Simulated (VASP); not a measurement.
Zn36H5C5NO36, 83 atoms in the cell. The cell holds a slab with vacuum, 83 atoms: a = 9.750 Å, b = 10.414 Å, c = 22.067 Å, α = 90.00°, β = 90.00°, γ = 90.00°. 

| Item | Value |
| --- | --- |
| Program | VASP 6.6.1 |
| Task | single point |
| Functional | revPBE |
| Dispersion | D3(BJ) |
| Potentials or basis | VASP PAW PBE potentials, release 64 (Zn, O, N, C, H) |
| Cutoff | 520 eV |
| k mesh | 1 × 1 × 1 |
| Occupations | gaussian, width 0.03 eV |
| Spin | no spin polarisation |
| Dipole correction | no |
| Further INCAR settings | LREAL = Auto; ALGO = Normal; EDIFF = 1e-06; NBANDS = 386; NELMDL = -8 |

Potentials or basis: VASP PAW PBE potentials, release 64 (Zn, O, N, C, H).

Run with:

```bash
$ cat potpaw_PBE.64/Zn/POTCAR potpaw_PBE.64/O/POTCAR potpaw_PBE.64/N/POTCAR potpaw_PBE.64/C/POTCAR potpaw_PBE.64/H/POTCAR > POTCAR
$ mpirun -np 4 vasp_gam > vasp.out
```

Hardware: 4 MPI ranks on Intel(R) Xeon(R) Platinum 8259CL CPU @ 2.50GHz (Skylake/Cascade Lake) (shared host).

Problem. Estimate the wall time of this run.

Solution. Run time: 16 min on 4 MPI ranks on Intel(R) Xeon(R) Platinum 8259CL CPU @ 2.50GHz (Skylake/Cascade Lake), on a shared host, peak memory 0.68 GiB a rank. Counts: scf iterations 38, k points 1.
